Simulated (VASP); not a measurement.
Li2O:

```
Li O
1.0
     0.00000    2.30500    2.30500
     2.30500    0.00000    2.30500
     2.30500    2.30500    0.00000
Li O
2 1
Direct
  0.25000 0.25000 0.25000
  0.75000 0.75000 0.75000
  0.00000 0.00000 0.00000
```

| Item | Value |
| --- | --- |
| Program | VASP 6.6.1 |
| Task | relaxation of volume and atoms at fixed shape |
| Functional | LDA |
| Potentials or basis | VASP PAW LDA potentials, release 64 (Li_sv, O) |
| Cutoff | 750 eV |
| k mesh | 6 × 6 × 6 |
| Occupations | gaussian, width 0.01 eV |
| Spin | no spin polarisation |

At the start: pressure -6.5 GPa; volume 8.16 Å³/atom.

Question: How do energy, volume and symmetry change on relaxing?

Answer: Over 3 steps the energy falls by 13.4 meV/atom and the volume is 7.56 Å³/atom (-7.4 %); space group Fm-3m (No. 225, to 0.1 Å) before and after.

The path:
| step | energy change (eV) | largest force (eV/Å) | pressure (GPa) | volume (Å³) |
| --- | --- | --- | --- | --- |
| 1 | 0.0000 | 0.0000 | -6.55 | 24.49 |
| 2 | -0.0343 | 0.0000 | -2.75 | 23.33 |
| 3 | -0.0403 | 0.0000 | -0.18 | 22.68 |

Final structure:
```xyz
3
Lattice="0.0000 2.2467 2.2467 2.2467 0.0000 2.2467 2.2467 2.2467 0.0000" Properties=species:S:1:pos:R:3 pbc="T T T"
Li    1.1233    1.1233    1.1233
Li    3.3700    3.3700    3.3700
O     0.0000    0.0000    0.0000
```

Cost: the LDA cell relaxation behind this (3 atoms in its input) took 23 s (wall time) on one MPI rank of Intel Xeon Platinum 8259CL (Skylake/Cascade Lake). The command was `mpirun -np 1 vasp_std > vasp.out`. The host was shared with other jobs, which can slow a run.
